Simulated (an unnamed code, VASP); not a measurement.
One calculation of GeSe5, two programs

INCAR

```
ALGO     = All            # electronic algorithm
EDIFF    = 1E-7           # SCF threshold, eV
EDIFFG   = -0.08          # ionic threshold
ENCUT    = 620            # plane-wave cutoff, eV
GGA      = PE             # functional
GGA_COMPAT= False        
IBRION   = 2              # ionic algorithm
ISEARCH  = 1            
ISIF     = 3              # what is computed and relaxed
ISMEAR   = 0              # smearing method
KPAR     = 4            
LASPH    = True           # aspherical terms in the spheres
LCHARG   = False          # write CHGCAR
LREAL    = False          # projectors in reciprocal space
LWAVE    = False          # write WAVECAR
NELM     = 300            # most SCF steps
NELMIN   = 4            
NSW      = 36             # ionic steps
PREC     = Accurate       # precision mode
SIGMA    = 0.2            # smearing width, eV
```

KPOINTS

```
k-points
0
Gamma
  3 3 3
```

Contents of POSCAR:

```
GeSe5
1.0
    3.4056954200      1.9662791700      4.7124620200
   -3.4056954200      1.9662791700      4.7124620200
    0.0000000000     -3.9325583400      4.7124620200
Ge Se
1 5
Direct
    0.6549929200      0.6549929200      0.6549929200
    0.5152391100      0.0835234800      0.5152391100
    0.5152391100      0.5152391100      0.0835234800
    0.0835234800      0.5152391100      0.5152391100
    0.1908012000      0.1908012000      0.1908012000
    0.8443879000      0.8443879000      0.8443879000
```

Input for the unnamed code:

```yaml
crystal:
  lattice:
    - [3.40569542, 1.96627917, 4.71246202]
    - [-3.40569542, 1.96627917, 4.71246202]
    - [0.0, -3.93255834, 4.71246202]
  atoms:
    - { symbol: Ge, position: [0.65499292, 0.65499292, 0.65499292] }
    - { symbol: Se, position: [0.51523911, 0.08352348, 0.51523911] }
    - { symbol: Se, position: [0.51523911, 0.51523911, 0.08352348] }
    - { symbol: Se, position: [0.08352348, 0.51523911, 0.51523911] }
    - { symbol: Se, position: [0.1908012, 0.1908012, 0.1908012] }
    - { symbol: Se, position: [0.8443879, 0.8443879, 0.8443879] }
basis:
  ecutwfc: 420
kpoints:
  mp_grid: { grid: [3, 3, 3] }
hamiltonian:
  xc: pbe
scf:
  occupations: { method: gaussian, width: 0.2 }
  lower_state_search: "off"
output:
  forces: true
  stress: true
  eigenvalues: true
relax:
  adjacent_minimum: "off"
  f_tol: 0.08
  max_steps: 16
  cell: { stress_tol: 0.8 }
```

Alike in both runs: task relaxation of cell and atoms; functional PBE; k mesh 3 × 3 × 3; occupations gaussian, width 0.2 eV; no spin polarisation.

|  | VASP | unnamed code |
| --- | --- | --- |
| version | VASP 6.6.1 | unnamed code |
| potentials or method | VASP PAW PBE potentials, release 64 (Ge_d, Se) | scalar-relativistic, plane waves, PAW |
| plane-wave cutoff (eV) | 620 | 420 |
| valence electrons in the cell | 44 | 94 |

```csv
,VASP,unnamed code,unnamed code less VASP
"gap on the k mesh at the Fermi level, each at its own relaxed structure (eV)",none,none,-
relaxed volume (Å³/atom),25.80,26.05,+0.249
relaxed length of the cell vector where the two differ most in proportion (Å),5.398,5.420,+0.0224
```

A gap of «none» marks a metal or a gap that the smearing closes. VASP's potentials hold 44 valence electrons a cell and the unnamed code's 94, so a difference there can come from the potentials and not from the codes.

The k mesh is coarse, so the values compare programs but aren't converged. Noted on VASP's run: the volume moved by over 15 %.

Cost of the runs:

|  | unnamed code | VASP |
| --- | --- | --- |
| wall time | 125 s | not given |
| run on | 1 thread | 4 cores (one MPI rank each) |
| processor | Arm Neoverse V2 | Intel Xeon Platinum 8259CL (Skylake/Cascade Lake) |
| launch command | `dft run input.yaml --threads 1 --pin off --max-ram 2560MiB --backend cpu --events-out ev --progress --plain --runs-dir out` | `mpirun -np 4 vasp_std > vasp.out` |

Each run was timed once on a shared host, so it is rough. The unnamed code's time covers its whole relaxation, of 16 steps. The unnamed code was a development build. These times show the scale of the cost.
